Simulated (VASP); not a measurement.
# SnGe5 (P3m1) in VASP: single point with r2SCAN

Aim: the single point of SnGe5 with r2SCAN.

All numbers are computed with VASP 6.6.1; they aren't measurements. Logs are shortened: lines on timing, memory, paths and dates and some standing lists are left out, and cuts for length are marked.

### 1 The cell of the first run

It takes space group P3m1 (No. 156, trigonal). The conventional cell has a = 4.139 Å, b = 4.139 Å, c = 10.073 Å, α = 90.00°, β = 90.00°, γ = 120.00°. Within 3.3 Å of Ge (site symmetry 3m) lie 3 Ge at 2.51 Å and 1 Sn at 2.65 Å. Within 3.3 Å of Ge (site symmetry 3m) lie 4 Ge at 2.46 to 2.51 Å. Within 3.2 Å of Ge (site symmetry 3m) lie 1 Ge at 2.45 Å and 3 Sn at 2.58 Å. Within 3.3 Å of Ge (site symmetry 3m) lie 4 Ge at 2.46 to 2.51 Å. Within 3.2 Å of Ge (site symmetry 3m) lie 4 Ge at 2.45 to 2.51 Å. Sn (site symmetry 3m) has 4 Ge at 2.58 to 2.65 Å within 3.4 Å.

### 2 Single point, r2SCAN

POSCAR reads:

```
SnGe5
1.0
    4.1392548904      0.0000000000      0.0000000000
   -2.0696274452      3.5846998878      0.0000000000
    0.0000000000      0.0000000000     10.0727189928
Ge Sn
5 1
Direct
    0.0000000000      0.0000000000     -0.0136609198
    0.6666666667      0.3333333333      0.6660040336
    0.3333333333      0.6666666667      0.3471035193
    0.6666666667      0.3333333333      0.9105677718
    0.3333333333      0.6666666667      0.5905532683
    0.0000000000      0.0000000000      0.2494323267
```

INCAR.step1 reads:

```
  ALGO = Normal
  EDIFF = 1E-4
  ENCUT = 520
  GGA = PE
  ISMEAR = -1
  LASPH = T
  LCHARG = F
  LREAL = F
  LWAVE = T
  NBANDS = 51
  NELM = 100
  PREC = Accurate
  SIGMA = 0.02
```

INCAR.step2 reads:

```
  ALGO = Normal
  EDIFF = 1E-6
  ENCUT = 520
  ISIF = 2
  ISMEAR = -1
  ISTART = 1
  LASPH = T
  LCHARG = T
  LELF = T
  LMIXTAU = T
  LREAL = F
  LVHAR = T
  LWAVE = F
  METAGGA = R2SCAN
  NBANDS = 51
  NELM = 100
  PREC = Accurate
  SIGMA = 0.02
```

KPOINTS reads:

```
k-points
0
Gamma
  12 12 4
```

Potentials or basis: VASP PAW PBE potentials, release 64 (Ge_d, Sn_d).

Started as:

```console
$ cat potpaw_PBE.64/Ge_d/POTCAR potpaw_PBE.64/Sn_d/POTCAR > POTCAR
$ cp INCAR.step1 INCAR
$ mpirun -np 1 vasp_std > vasp.out
$ cp INCAR.step2 INCAR
$ mpirun -np 1 vasp_std > vasp.out
```

OUTCAR:

```text
EDIFF = 1E-6
   ENCUT = 520
   ISIF = 2
   ISMEAR = -1
   ISTART = 1
   LASPH = T
   LREAL = F
   METAGGA = R2SCAN
   NELM = 100
   PREC = Accurate

 ion  position               nearest neighbor table
   1  0.000  0.000  0.986-   4 2.51   4 2.51   4 2.51   6 2.65
   2  0.667  0.333  0.666-   4 2.46   5 2.51   5 2.51   5 2.51
   3  0.333  0.667  0.347-   5 2.45   6 2.58   6 2.58   6 2.58
   4  0.667  0.333  0.911-   2 2.46   1 2.51   1 2.51   1 2.51
   5  0.333  0.667  0.591-   3 2.45   2 2.51   2 2.51   2 2.51
   6  0.000  0.000  0.249-   3 2.58   3 2.58   3 2.58   1 2.65

  LATTYP: Found a hexagonal cell.
 ALAT       =     4.1392548904
 C/A-ratio  =     2.4334618813

  Lattice vectors:

 A1 = (   4.1392548904,   0.0000000000,   0.0000000000)
 A2 = (  -2.0696274452,   3.5846998878,   0.0000000000)
 A3 = (   0.0000000000,   0.0000000000,  10.0727189928)

Analysis of symmetry for initial positions (statically):
=====================================================================
 Subroutine PRICEL returns:
 Original cell was already a primitive cell.

 Routine SETGRP: Setting up the symmetry group for a
 hexagonal supercell.

 Subroutine GETGRP returns: Found  6 space group operations
 (whereof  6 operations were pure point group operations)
 out of a pool of 24 trial point group operations.

The static configuration has the point symmetry C_3v.

Analysis of symmetry for dynamics (positions and initial velocities):
=====================================================================
 Subroutine PRICEL returns:
 Original cell was already a primitive cell.

 Routine SETGRP: Setting up the symmetry group for a
 hexagonal supercell.

 Subroutine GETGRP returns: Found  6 space group operations
 (whereof  6 operations were pure point group operations)
 out of a pool of 24 trial point group operations.

The dynamic configuration has the point symmetry C_3v.

 Subroutine INISYM returns: Found  6 space group operations
 (whereof  6 operations are pure point group operations),
 and found     1 'primitive' translations

----------------------------------------------------------------------------------------

                                     Primitive cell

  volume of cell :     149.4589

  direct lattice vectors                    reciprocal lattice vectors
     4.139254890  0.000000000  0.000000000     0.241589375  0.139481690  0.000000000
    -2.069627445  3.584699888  0.000000000     0.000000000  0.278963381  0.000000000
     0.000000000  0.000000000 10.072718993     0.000000000  0.000000000  0.099278060

  length of vectors
     4.139254890  4.139254890 10.072718993     0.278963381  0.278963381  0.099278060

  position of ions in fractional coordinates (direct lattice)
     0.000000000  0.000000000  0.986339080
     0.666666667  0.333333333  0.666004034
     0.333333333  0.666666667  0.347103519
     0.666666667  0.333333333  0.910567772
     0.333333333  0.666666667  0.590553268
     0.000000000  0.000000000  0.249432327

  ion indices of the primitive-cell ions
   primitive index   ion index
                 1           1
                 2           2
                 3           3
                 4           4
                 5           5
                 6           6

----------------------------------------------------------------------------------------

 KPOINTS: k-points

Automatic generation of k-mesh.
 Grid dimensions read from file:
 generate k-points for:   12   12    4

 Generating k-lattice:

  Cartesian coordinates                     Fractional coordinates (reciprocal lattice)
     0.020132448  0.011623474  0.000000000     0.083333333 -0.000000000  0.000000000
     0.000000000  0.023246948  0.000000000     0.000000000  0.083333333  0.000000000
     0.000000000  0.000000000  0.024819515     0.000000000  0.000000000  0.250000000

  Length of vectors
     0.023246948  0.023246948  0.024819515

  Shift w.r.t. Gamma in fractional coordinates (k-lattice)
     0.000000000  0.000000000  0.000000000

 Subroutine IBZKPT returns following result:
 ===========================================

 Found     69 irreducible k-points:

 Following reciprocal coordinates:
            Coordinates               Weight
  0.000000  0.000000  0.000000      1.000000
  0.083333 -0.000000  0.000000      6.000000
  0.166667 -0.000000  0.000000      6.000000
  0.250000  0.000000  0.000000      6.000000
  0.333333  0.000000  0.000000      6.000000
  0.416667 -0.000000  0.000000      6.000000
[... 16 lines left out ...]
  0.166667 -0.000000  0.250000      6.000000
  0.000000  0.166667  0.250000      6.000000
 [... further k-points ...]
   k-points           NKPTS =     69   k-points in BZ     NKDIM =     69   number of bands    NBANDS=     51
   number of dos      NEDOS =    301   number of ions     NIONS =      6
   total plane-waves  NPLWV =  81920
   dimension x,y,z NGX =    32 NGY =   32 NGZ =   80
   dimension x,y,z NGXF=    64 NGYF=   64 NGZF=  160
   ions per type =               5   1
   NGX,Y,Z   is equivalent  to a cutoff of  12.85, 12.85, 13.20 a.u.
   NGXF,Y,Z  is equivalent  to a cutoff of  25.70, 25.70, 26.41 a.u.
 SYSTEM =  unknown system
   PREC   = accura    normal or accurate (medium, high low for compatibility)
   ISTART =      1    job   : 0-new  1-cont  2-samecut
   ICHARG =      0    charge: 1-file 2-atom 10-const
   ISPIN  =      1    spin polarized calculation?
   LNONCOLLINEAR =      F non collinear calculations
   LSORBIT =      F    spin-orbit coupling
   LASPH  =      T    aspherical Exc in radial PAW
   ENCUT  =  520.0 eV  38.22 Ry    6.18 a.u.   7.70  7.70 18.73*2*pi/ulx,y,z
   NELM   =    100;   NELMIN=  2; NELMDL=  0     # of ELM steps
   EDIFF  = 0.1E-05   stopping-criterion for ELM
   LREAL  =      F    real-space projection
   EDIFFG = 0.1E-04   stopping-criterion for IOM
   NSW    =      0    number of steps for IOM
   IBRION =     -1    ionic relax: 0-MD 1-quasi-New 2-CG
   NFREE  =      0    steps in history (QN), initial steepest desc. (CG)
   ISIF   =      2    stress and relaxation
   ISYM   =      2    0-nonsym 1-usesym 2-fastsym
   POTIM  = 0.5000    time-step for ionic-motion
   TEBEG  =    0.0;   TEEND  =   0.0 temperature during run
   PSTRESS=    0.0 pullay stress
   NELECT =      84.0000    total number of electrons
   NUPDOWN=      -1.0000    fix difference up-down
   EMIN   =  10.00;   EMAX   =-10.00  energy-range for DOS
   EFERMI =   0.00;   METHOD = LEGACY
   ISMEAR =    -1;   SIGMA  =   0.02  broadening in eV -4-tet -1-fermi 0-gaus
   EFERMI_NEDOS =   21; number of points for ismear=-14 and -15
   IALGO  =     38    algorithm
   IMIX   =      4    mixing-type and parameters
     AMIX     =   0.40;   BMIX     =  1.00
     AMIX_MAG =   1.60;   BMIX_MAG =  1.00
  volume/ion in A,a.u.               =      24.91       168.10
  Fermi-wavevector in a.u.,A,eV,Ry     =   1.351017  2.553051 24.833979  1.825246
  Thomas-Fermi vector in A             =   2.478473
   LORBIT       =      0    0 simple, 1 ext, 2 COOP (PROOUT), +10 PAW based schemes
   METAGGA = R2SCAN    functional components
   LHFCALC =     F    Hartree Fock is set to
   AEXX    =    0.0000 exact exchange contribution
   IVDW    =     0    specifies the selected vdW correction
   LEPSILON=     F    determine dielectric tensor
   LRPA    =     F    only Hartree local field effects (RPA)
 non-spin polarized calculation
  energy-cutoff  :      520.00
  volume of cell :      149.46
 maximum number of plane-waves:      4063
 NGX is ok and might be reduce to    32
   NGX = 15   NGY = 15   NGZ = 37

 number of electron      84.0000022 magnetization

 Free energy of the ion-electron system (eV)
  ---------------------------------------------------
  ext. energy  EPLUGINS =         0.00000000
  ---------------------------------------------------
  free energy    TOTEN  =       -93.83658493 eV

  energy without entropy =      -93.83615990  energy(sigma->0) =      -93.83637241

 E-fermi :   4.8894     XC(G=0): -10.4797

 val. band max:        4.8692711059   @ k =   0.0000   0.0000   0.2500
 cond. band min:       4.9084058887   @ k =   0.0000   0.0000   0.0000
 fundamental gap:      0.0391347827
 Fermi energy:         4.8893970599

 k-point     1 :       0.0000    0.0000    0.0000
  band No.  band energies     occupation
      1     -20.7548      2.00000
      2     -20.7548      2.00000
      3     -20.7460      2.00000
      4     -20.7389      2.00000
      5     -20.7389      2.00000
      6     -20.6975      2.00000
[... 43 lines left out ...]
     50       8.4944      0.00000
     51       8.9614      0.00000

 k-point     2 :       0.0833   -0.0000    0.0000
  band No.  band energies     occupation
      1     -20.7606      2.00000
      2     -20.7573      2.00000
      3     -20.7454      2.00000
      4     -20.7409      2.00000
      5     -20.7384      2.00000
      6     -20.6946      2.00000
[... 43 lines left out ...]
     50       8.6209      0.00000
     51       8.9613      0.00000

 k-point     3 :       0.1667   -0.0000    0.0000
  band No.  band energies     occupation
      1     -20.7694      2.00000
      2     -20.7627      2.00000
      3     -20.7473      2.00000
      4     -20.7460      2.00000
      5     -20.7377      2.00000
      6     -20.6870      2.00000
[... 43 lines left out ...]
     50       9.0970      0.00000
     51       9.3323      0.00000
[... 1027 lines left out ...]
 k-point    23 :       0.1667   -0.0000    0.2500
  band No.  band energies     occupation
      1     -20.7694      2.00000
      2     -20.7627      2.00000
      3     -20.7473      2.00000
      4     -20.7460      2.00000
      5     -20.7377      2.00000
      6     -20.6870      2.00000
[... 43 lines left out ...]
     50       9.0780      0.00000
     51       9.3011      0.00000

 k-point    24 :       0.0000    0.1667    0.2500
  band No.  band energies     occupation
      1     -20.7694      2.00000
      2     -20.7627      2.00000
      3     -20.7473      2.00000
      4     -20.7460      2.00000
      5     -20.7377      2.00000
      6     -20.6871      2.00000
[... 43 lines left out ...]
     50       9.2491      0.00000
     51       9.3921      0.00000

 [... further k-points ...]

------------------------ aborting loop because EDIFF is reached ----------------------------------------

  FORCE on cell =-STRESS in cart. coord.  units (eV):
  Direction    XX          YY          ZZ          XY          YZ          ZX
  --------------------------------------------------------------------------------------
  -------------------------------------------------------------------------------------
  Total       -0.3707975     -0.3707975      0.3041056      0.0000000      0.0000000      0.0000000
  in kB       -3.9748951     -3.9748951      3.2599676      0.0000000      0.0000000      0.0000000
  external PRESSURE =      -1.5632742 kB  Pullay stress =       0.0000000 kB

 VOLUME and BASIS-vectors are now :
 -----------------------------------------------------------------------------
  energy-cutoff  :      520.00
  volume of cell :      149.46
      direct lattice vectors                 reciprocal lattice vectors
     4.139254890  0.000000000  0.000000000     0.241589375  0.139481690  0.000000000
    -2.069627445  3.584699888  0.000000000     0.000000000  0.278963381  0.000000000
     0.000000000  0.000000000 10.072718993     0.000000000  0.000000000  0.099278060

 POSITION                                       TOTAL-FORCE (eV/Angst)
 -----------------------------------------------------------------------------------
      0.00000      0.00000      9.93512         0.000000      0.000000      0.104380
      2.06963      1.19490      6.70847         0.000000      0.000000      0.066113
     -0.00000      2.38980      3.49628        -0.000000      0.000000     -0.051994
      2.06963      1.19490      9.17189        -0.000000      0.000000     -0.075953
     -0.00000      2.38980      5.94848        -0.000000      0.000000     -0.094365
      0.00000      0.00000      2.51246         0.000000      0.000000      0.051820
 -----------------------------------------------------------------------------------
    total drift:                                0.000006     -0.000004      0.000046

  FREE ENERGIE OF THE ION-ELECTRON SYSTEM (eV)
  ---------------------------------------------------
  free  energy   TOTEN  =       -93.8365849277 eV

  energy  without entropy=      -93.8361598980  energy(sigma->0) =      -93.83637241
```

Run time: 59 min. Hardware: 1 thread of Oxide Virtual Turin-like, shared host; peak memory 0.55 GiB.

What came out:

| Quantity | Value |
| --- | --- |
| Free energy | -93.8366 eV |
| Pressure | -0.2 GPa |
| Largest force | 0.104 eV/Å |
| Band gap on the k mesh | zero (bands 42 and 43 overlap by 0.19 eV) |

Forces on the atoms (eV/Å):
```
Ge   0.000  0.000  0.104
Ge   0.000  0.000  0.066
Ge   0.000  0.000 -0.052
Ge   0.000  0.000 -0.076
Ge   0.000  0.000 -0.094
Sn   0.000  0.000  0.052
```

Caveat: semilocal functionals underestimate gaps, and a narrow one can read as zero; the PAW data sets were made with another functional, which shifts forces and pressure a little; spin-orbit coupling is left out, which moves the levels of the heavy elements.

The gap in the log of VASP goes by the Fermi energy; the results here count the filled bands.